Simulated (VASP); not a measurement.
# Rb2FeO2 (I4/mmm) in VASP: single point with r2SCAN

Aim: the single point of Rb2FeO2 with r2SCAN.

Program: VASP 6.6.1. These are calculated values, not measurements. Logs are shortened: lines on timing, memory, paths and dates and some standing lists are left out, and cuts for length are marked.

**1. The cell of the first run**

Symmetry: I4/mmm, No. 139, tetragonal system. Conventional cell: a = 4.193 Å, b = 4.193 Å, c = 13.618 Å, α = 90.00°, β = 90.00°, γ = 90.00°. Within 3.9 Å of Rb (site symmetry 4mm) lie 5 O at 2.88 to 2.99 Å and 4 Fe at 3.66 Å and 4 Rb at 3.89 Å. Within 2.4 Å of Fe (site symmetry 4/mmm) lie 2 O at 1.79 Å. O (site symmetry 4mm) has 1 Fe at 1.79 Å within 2.4 Å.

**2. Single point, r2SCAN**

The input, POSCAR:

```
Rb2FeO2
1.0
    0.0000000000      4.1927839900      0.0000000000
    4.1927839900      0.0000000000      0.0000000000
    2.0963925000      2.0963925000     -6.8089255200
Rb Fe O
2 1 2
Direct
    0.6574000000      0.6574000000      0.6852000000
    0.3426000000      0.3426000000      0.3148000000
    0.0000000000      0.0000000000      0.0000000000
    0.8686000000      0.8686000000      0.2628000000
    0.1314000000      0.1314000000      0.7372000000
```

The input, INCAR.step1:

```
PREC     = Accurate       # precision mode
ENCUT    = 880            # plane-wave cutoff, eV
ISMEAR   = 1              # smearing method
SIGMA    = 0.0327         # smearing width, eV
LREAL    = F              # projectors in reciprocal space
LASPH    = T              # aspherical terms in the spheres
NELM     = 300            # most SCF steps
NBANDS   = 27             # bands
GGA      = PE             # functional
ALGO     = All            # electronic algorithm
EDIFF    = 1E-5           # SCF threshold, eV
LWAVE    = T              # write WAVECAR
LCHARG   = F              # write CHGCAR
GGA_COMPAT= F            
ISEARCH  = 1            
KPAR     = 4
```

The input, INCAR.step2:

```
PREC     = Accurate       # precision mode
ENCUT    = 880            # plane-wave cutoff, eV
EDIFF    = 1E-6           # SCF threshold, eV
ISMEAR   = 1              # smearing method
SIGMA    = 0.0327         # smearing width, eV
LREAL    = F              # projectors in reciprocal space
LASPH    = T              # aspherical terms in the spheres
NELM     = 300            # most SCF steps
ALGO     = All            # electronic algorithm
ISIF     = 2              # what is computed and relaxed
LWAVE    = F              # write WAVECAR
LCHARG   = T              # write CHGCAR
METAGGA  = R2SCAN         # meta-GGA
LMIXTAU  = T            
LVHAR    = T            
NBANDS   = 27             # bands
ISTART   = 1            
GGA_COMPAT= F            
ISEARCH  = 1            
KPAR     = 4
```

The input, KPOINTS:

```
Automatic mesh
0
Gamma
  6 6 6
```

Potentials or basis: VASP PAW PBE potentials, release 64 (Rb_sv, Fe, O).

Launch:

```console
$ cat potpaw_PBE.64/Rb_sv/POTCAR potpaw_PBE.64/Fe/POTCAR potpaw_PBE.64/O/POTCAR > POTCAR
$ cp INCAR.step1 INCAR
$ mpirun -np 4 vasp_std > vasp.out
$ cp INCAR.step2 INCAR
$ mpirun -np 4 vasp_std > vasp.out
```

OUTCAR:

```text
PREC = Accurate
   ENCUT = 880
   EDIFF = 1E-6
   ISMEAR = 1
   LREAL = F
   LASPH = T
   NELM = 300
   ISIF = 2
   METAGGA = R2SCAN
   ISTART = 1

 ion  position               nearest neighbor table
   1  0.657  0.657  0.685-   4 2.88   5 2.99   5 2.99   5 2.99   5 2.99   3 3.66   3 3.66   3 3.66
                             3 3.66   2 3.89   2 3.89   2 3.89   2 3.89   2 4.29
   2  0.343  0.343  0.315-   5 2.88   4 2.99   4 2.99   4 2.99   4 2.99   3 3.66   3 3.66   3 3.66
                             3 3.66   1 3.89   1 3.89   1 3.89   1 3.89   1 4.29
   3  0.000  0.000  0.000-   4 1.79   5 1.79   1 3.66   2 3.66   1 3.66   2 3.66   2 3.66   1 3.66
                             2 3.66   1 3.66
   4  0.869  0.869  0.263-   3 1.79   1 2.88   2 2.99   2 2.99   2 2.99   2 2.99
   5  0.131  0.131  0.737-   3 1.79   2 2.88   1 2.99   1 2.99   1 2.99   1 2.99

  LATTYP: Found a body centered tetragonal cell.
 ALAT       =     4.1927839900
 C/A-ratio  =     3.2479257392

  Lattice vectors:

 A1 = (  -2.0963925000,   2.0963914900,   6.8089255200)
 A2 = (   2.0963914900,  -2.0963925000,   6.8089255200)
 A3 = (   2.0963925000,   2.0963925000,  -6.8089255200)

Analysis of symmetry for initial positions (statically):
=====================================================================
 Subroutine PRICEL returns:
 Original cell was already a primitive cell.

 Routine SETGRP: Setting up the symmetry group for a
 body centered tetragonal supercell.

 Subroutine GETGRP returns: Found 16 space group operations
 (whereof 16 operations were pure point group operations)
 out of a pool of 16 trial point group operations.

The static configuration has the point symmetry D_4h.

Analysis of symmetry for dynamics (positions and initial velocities):
=====================================================================
 Subroutine PRICEL returns:
 Original cell was already a primitive cell.

 Routine SETGRP: Setting up the symmetry group for a
 body centered tetragonal supercell.

 Subroutine GETGRP returns: Found 16 space group operations
 (whereof 16 operations were pure point group operations)
 out of a pool of 16 trial point group operations.

The dynamic configuration has the point symmetry D_4h.

 Subroutine INISYM returns: Found 16 space group operations
 (whereof 16 operations are pure point group operations),
 and found     1 'primitive' translations

----------------------------------------------------------------------------------------

                                     Primitive cell

  volume of cell :     119.6971

  direct lattice vectors                    reciprocal lattice vectors
     0.000000000  4.192783990  0.000000000     0.000000000  0.238505013  0.073433043
     4.192783990  0.000000000  0.000000000     0.238505013  0.000000000  0.073433043
     2.096392500  2.096392500 -6.808925520     0.000000000  0.000000000 -0.146866051

  length of vectors
     4.192783990  4.192783990  7.426384704     0.249553708  0.249553708  0.146866051

  position of ions in fractional coordinates (direct lattice)
     0.657400000  0.657400000  0.685200000
     0.342600000  0.342600000  0.314800000
     0.000000000  0.000000000  0.000000000
     0.868600000  0.868600000  0.262800000
     0.131400000  0.131400000  0.737200000

  ion indices of the primitive-cell ions
   primitive index   ion index
                 1           1
                 2           2
                 3           3
                 4           4
                 5           5

----------------------------------------------------------------------------------------

 KPOINTS: Automatic mesh

Automatic generation of k-mesh.
 Grid dimensions read from file:
 generate k-points for:    6    6    6

 Generating k-lattice:

  Cartesian coordinates                     Fractional coordinates (reciprocal lattice)
     0.000000000  0.039750835  0.012238840     0.166666667  0.000000000  0.000000000
     0.039750835  0.000000000  0.012238840     0.000000000  0.166666667  0.000000000
     0.000000000  0.000000000 -0.024477675     0.000000000  0.000000000  0.166666667

  Length of vectors
     0.041592285  0.041592285  0.024477675

  Shift w.r.t. Gamma in fractional coordinates (k-lattice)
     0.000000000  0.000000000  0.000000000

 Subroutine IBZKPT returns following result:
 ===========================================

 Found     30 irreducible k-points:

 Following reciprocal coordinates:
            Coordinates               Weight
  0.000000  0.000000  0.000000      1.000000
  0.166667  0.000000  0.000000      8.000000
  0.333333  0.000000  0.000000      8.000000
  0.500000  0.000000  0.000000      4.000000
  0.166667  0.166667  0.000000      8.000000
  0.333333  0.166667  0.000000     16.000000
[... 16 lines left out ...]
 -0.333333 -0.333333  0.166667      4.000000
 -0.166667 -0.333333  0.166667     16.000000
 [... further k-points ...]
   k-points           NKPTS =     30   k-points in BZ     NKDIM =     30   number of bands    NBANDS=     27
   number of dos      NEDOS =    301   number of ions     NIONS =      5
   total plane-waves  NPLWV = 127008
   dimension x,y,z NGX =    42 NGY =   42 NGZ =   72
   dimension x,y,z NGXF=    84 NGYF=   84 NGZF=  144
   ions per type =               2   1   2
   NGX,Y,Z   is equivalent  to a cutoff of  16.65, 16.65, 16.12 a.u.
   NGXF,Y,Z  is equivalent  to a cutoff of  33.31, 33.31, 32.24 a.u.
 SYSTEM =  unknown system
   PREC   = accura    normal or accurate (medium, high low for compatibility)
   ISTART =      1    job   : 0-new  1-cont  2-samecut
   ICHARG =      0    charge: 1-file 2-atom 10-const
   ISPIN  =      1    spin polarized calculation?
   LNONCOLLINEAR =      F non collinear calculations
   LSORBIT =      F    spin-orbit coupling
   LASPH  =      T    aspherical Exc in radial PAW
   ENCUT  =  880.0 eV  64.68 Ry    8.04 a.u.  10.14 10.14 17.96*2*pi/ulx,y,z
   NELM   =    300;   NELMIN=  2; NELMDL=  0     # of ELM steps
   EDIFF  = 0.1E-05   stopping-criterion for ELM
   LREAL  =      F    real-space projection
   EDIFFG = 0.1E-04   stopping-criterion for IOM
   NSW    =      0    number of steps for IOM
   IBRION =     -1    ionic relax: 0-MD 1-quasi-New 2-CG
   NFREE  =      0    steps in history (QN), initial steepest desc. (CG)
   ISIF   =      2    stress and relaxation
   ISYM   =      2    0-nonsym 1-usesym 2-fastsym
   POTIM  = 0.5000    time-step for ionic-motion
   TEBEG  =    0.0;   TEEND  =   0.0 temperature during run
   PSTRESS=    0.0 pullay stress
   NELECT =      38.0000    total number of electrons
   NUPDOWN=      -1.0000    fix difference up-down
   EMIN   =  10.00;   EMAX   =-10.00  energy-range for DOS
   EFERMI =   0.00;   METHOD = LEGACY
   ISMEAR =     1;   SIGMA  =   0.03  broadening in eV -4-tet -1-fermi 0-gaus
   EFERMI_NEDOS =   21; number of points for ismear=-14 and -15
   IALGO  =     58    algorithm
   IMIX   =      4    mixing-type and parameters
     AMIX     =   0.40;   BMIX     =  1.00
     AMIX_MAG =   1.60;   BMIX_MAG =  1.00
  volume/ion in A,a.u.               =      23.94       161.55
  Fermi-wavevector in a.u.,A,eV,Ry     =   1.116799  2.110443 16.969717  1.247239
  Thomas-Fermi vector in A             =   2.253416
   LORBIT       =      0    0 simple, 1 ext, 2 COOP (PROOUT), +10 PAW based schemes
   METAGGA = R2SCAN    functional components
   LHFCALC =     F    Hartree Fock is set to
   AEXX    =    0.0000 exact exchange contribution
   IVDW    =     0    specifies the selected vdW correction
   LEPSILON=     F    determine dielectric tensor
   LRPA    =     F    only Hartree local field effects (RPA)
 non-spin polarized calculation
 Methfessel and Paxton  Order N= 1 SIGMA  =   0.03
  energy-cutoff  :      880.00
  volume of cell :      119.70
 maximum number of plane-waves:      7133
 NGX is ok and might be reduce to    42

 number of electron      38.0000006 magnetization

 Free energy of the ion-electron system (eV)
  ---------------------------------------------------
  ext. energy  EPLUGINS =         0.00000000
  ---------------------------------------------------
  free energy    TOTEN  =       -58.58577353 eV

  energy without entropy =      -58.58589561  energy(sigma->0) =      -58.58581422

 E-fermi :   0.9936     XC(G=0):  -8.7530

 val. band max:        0.9688449702   @ k =   0.5000   0.5000   0.0000
 cond. band min:       1.1641549001   @ k =   0.5000   0.0000   0.1667
 fundamental gap:      0.1953099300
 Fermi energy:         0.9936179420

 k-point     1 :       0.0000    0.0000    0.0000
  band No.  band energies     occupation
      1     -27.0176      2.00000
      2     -26.9264      2.00000
      3     -18.1110      2.00000
      4     -17.7657      2.00000
      5     -10.9102      2.00000
      6     -10.5653      2.00000
[... 19 lines left out ...]
     26       6.5597      0.00000
     27       7.9322      0.00000

 k-point     2 :       0.1667    0.0000    0.0000
  band No.  band energies     occupation
      1     -27.0064      2.00000
      2     -26.9273      2.00000
      3     -18.1248      2.00000
      4     -17.7728      2.00000
      5     -10.8810      2.00000
      6     -10.5907      2.00000
[... 19 lines left out ...]
     26       6.9603      0.00000
     27       7.8184      0.00000

 k-point     3 :       0.3333    0.0000    0.0000
  band No.  band energies     occupation
      1     -26.9793      2.00000
      2     -26.9334      2.00000
      3     -18.1526      2.00000
      4     -17.7872      2.00000
      5     -10.8111      2.00000
      6     -10.6523      2.00000
[... 19 lines left out ...]
     26       7.8184      0.00000
     27       8.1936      0.00000

 k-point     4 :       0.5000    0.0000    0.0000
  band No.  band energies     occupation
      1     -26.9541      2.00000
      2     -26.9482      2.00000
      3     -18.1666      2.00000
      4     -17.7945      2.00000
      5     -10.7454      2.00000
      6     -10.7138      2.00000
[... 19 lines left out ...]
     26       8.3434      0.00000
     27       8.6263      0.00000
[... 516 lines left out ...]
      4     -17.7828      2.00000
      5     -10.7754      2.00000
      6     -10.7114      2.00000
[... 19 lines left out ...]
     26       7.8600      0.00000
     27       8.1590      0.00000

 k-point    23 :      -0.3333   -0.3333    0.1667
  band No.  band energies     occupation
      1     -26.9509      2.00000
      2     -26.9353      2.00000
      3     -18.1430      2.00000
      4     -17.7613      2.00000
      5     -10.8384      2.00000
      6     -10.7320      2.00000
[... 19 lines left out ...]
     26       6.7375      0.00000
     27       7.5880      0.00000

 k-point    24 :      -0.1667   -0.3333    0.1667
  band No.  band energies     occupation
      1     -26.9679      2.00000
      2     -26.9360      2.00000
      3     -18.1567      2.00000
      4     -17.7713      2.00000
      5     -10.7367      2.00000
      6     -10.7140      2.00000
[... 19 lines left out ...]
     26       7.2362      0.00000
     27       7.9572      0.00000

 [... further k-points ...]
[... 5 lines left out ...]
  --------------------------------------------------------------------------------------
  -------------------------------------------------------------------------------------
  Total       -0.4229986     -0.4229986    -12.5718794     -0.0000000      0.0000009      0.0000009
  in kB       -5.6619492     -5.6619492   -168.2779557     -0.0000000      0.0000125      0.0000125
  external PRESSURE =     -59.8672847 kB  Pullay stress =       0.0000000 kB

 VOLUME and BASIS-vectors are now :
 -----------------------------------------------------------------------------
  energy-cutoff  :      880.00
  volume of cell :      119.70
      direct lattice vectors                 reciprocal lattice vectors
     0.000000000  4.192783990  0.000000000     0.000000000  0.238505013  0.073433043
     4.192783990  0.000000000  0.000000000     0.238505013  0.000000000  0.073433043
     2.096392500  2.096392500 -6.808925520     0.000000000  0.000000000 -0.146866051

 POSITION                                       TOTAL-FORCE (eV/Angst)
 -----------------------------------------------------------------------------------
      4.19278      4.19278     -4.66548         0.000000      0.000000     -0.329584
      2.09639      2.09639     -2.14345        -0.000000     -0.000000      0.329584
      0.00000      0.00000      0.00000         0.000000      0.000000      0.000000
      4.19278      4.19278     -1.78939        -0.000000     -0.000000      3.289291
      2.09639      2.09639     -5.01954         0.000000      0.000000     -3.289291
 -----------------------------------------------------------------------------------
    total drift:                                0.000000      0.000000      0.000000

  FREE ENERGIE OF THE ION-ELECTRON SYSTEM (eV)
  ---------------------------------------------------
  free  energy   TOTEN  =       -58.5857735289 eV

  energy  without entropy=      -58.5858955628  energy(sigma->0) =      -58.58581421
```

It took 17 min on 4 MPI ranks of Intel Xeon Platinum 8259CL at 2.50GHz (Skylake/Cascade Lake), shared host; peak memory 0.69 GiB.

What came out:

```yaml
Free_energy: -58.5858 eV
Pressure: -6.0 GPa
Largest_force: 3.289 eV/Å
Band_gap_on_the_k_mesh: 0.20 eV (least direct gap 0.29 eV)
```

Forces on the atoms (eV/Å):
```
Rb   0.000  0.000 -0.330
Rb   0.000  0.000  0.330
Fe   0.000  0.000  0.000
O    0.000  0.000  3.289
O    0.000  0.000 -3.289
```

Caveat: the stress differs along the axes, from -17 to -1 GPa; the PAW data sets were made with another functional, which shifts forces and pressure a little; the run has no spin polarisation.
